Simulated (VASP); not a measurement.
Set up this calculation in VASP 6.6.1, as the native input.

```
Task                   : electric field gradients
Functional             : PBE
Potentials or basis    : VASP PAW PBE potentials, release 64 (K_sv, Cl)
Cutoff                 : 400 eV
k mesh                 : 7 × 7 × 7
Occupations            : fermi-dirac, width 0.03 eV
Spin                   : no spin polarisation
Dipole correction      : no
Further INCAR settings : ALGO = Normal; EDIFF = 1e-08; NBANDS = 15
```

The structure of KCl lies in POSCAR:

```
KCl
1.0
    0.0000000000      3.0614170000      3.1561000000
    3.0614170000      0.0000000000      3.1561000000
    3.0614170000      3.0614170000      0.0000000000
K Cl
1 1
Direct
    0.0000000000      0.0000000000      0.0000000000
    0.5000000000      0.5000000000      0.5000000000
```

This cell differs from its parent crystal: equal xx and yy strain of -3 %.

One way to write it, as run:

INCAR

```
SYSTEM = KCl
  PREC = Accurate
  ENCUT = 400
  EDIFF = 1E-8
  ISMEAR = -1
  SIGMA = 0.03
  LREAL = .FALSE.
  LASPH = .TRUE.
  NELM = 120
  ALGO = Normal
  ISIF = 2
  LWAVE = .FALSE.
  LCHARG = .FALSE.
  GGA = PE
  LEFG = .TRUE.
  NBANDS = 15
  GGA_COMPAT = .FALSE.
```

KPOINTS

```
regular mesh
0
G
  7 7 7
  0 0 0
```

Potentials or basis: VASP PAW PBE potentials, release 64 (K_sv, Cl).

Run with:

```sh
$ cat potpaw_PBE.64/K_sv/POTCAR potpaw_PBE.64/Cl/POTCAR > POTCAR
$ mpirun -np 1 vasp_std > vasp.out
```

Results of the run:

```json
{"Pressure": "2.0 GPa", "Band gap on the k mesh": "5.36 eV", "Largest electric field gradient by atom": "K +6.2; Cl +3.7 V/Å²"}
```

Caveat: the cell differs from its parent crystal (equal xx and yy strain of -3 %); without QUAD_EFG the Cq values of the log hold for a quadrupole moment of 1 mb, not for the nuclei.

Wall time 27 s on 1 thread of Intel(R) Xeon(R) Platinum 8259CL CPU @ 2.50GHz (Skylake/Cascade Lake), with other jobs on the host, peak memory 0.17 GiB.
